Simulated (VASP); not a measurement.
Here is a VASP 6.6.1 calculation.

INCAR

```
SYSTEM = Cu14Pd
ALGO = Normal
EDIFF = 1E-6
ENCUT = 520
GGA = PE
GGA_COMPAT = .False.
ISIF = 2
ISMEAR = 1
LASPH = .True.
LCHARG = .False.
LREAL = .False.
LWAVE = .False.
NBANDS = 95
NELM = 120
PREC = Accurate
SIGMA = 0.1
```

The input KPOINTS:

```
k-points
0
Gamma
  4 4 4
  0 0 0
```

File POSCAR:

```
Cu14Pd
1.0
   -3.6303500600      3.6303500600      3.6303500600
    3.6303500600     -3.6303500600      3.6303500600
    3.6303500600      3.6303500600     -3.6303500600
Pd Cu
1 14
Direct
    0.0556067588      0.1116665041      0.0556146092
   -0.0225815689      0.2548079344      0.7204341060
    0.0168300574      0.4968504332      0.4796452053
   -0.0016418527      0.7505307904      0.2470800295
    0.2385454531     -0.0105777678      0.7508029405
    0.2754755006      0.2547674425      0.5339500235
    0.2462040809      0.7504207459     -0.0010874984
    0.4856106080     -0.0277287309      0.4864782930
    0.5339019566      0.2547960898      0.2771639052
    0.4788191142      0.4966235956      0.0175083667
    0.5030802732      0.7503821822      0.7517618012
    0.7501410208     -0.0106586140      0.2387152714
    0.7206464822      0.2548305218     -0.0210211133
    0.7632722614      0.5279047388      0.7643947427
    0.7514041222      0.7506259603      0.5040400980
```

Potentials or basis: VASP PAW PBE potentials, release 64 (Pd, Cu).

Command:

```console
$ cat potpaw_PBE.64/Pd/POTCAR potpaw_PBE.64/Cu/POTCAR > POTCAR
$ mpirun -np 1 vasp_std > vasp.out
```

(1) What does it give for the largest force?

(2) What does it give for the band gap on the k mesh?

(3) Estimate the pressure.

## Answers

(1) 0.918 eV/Å.

(2) zero (bands 82 and 83 overlap by 1.49 eV).

(3) 0.0 GPa.

Run time: the PBE single point behind this (15 atoms in its input) needed 46 min on one MPI rank of Intel Xeon 8259CL. The host was shared with other jobs.
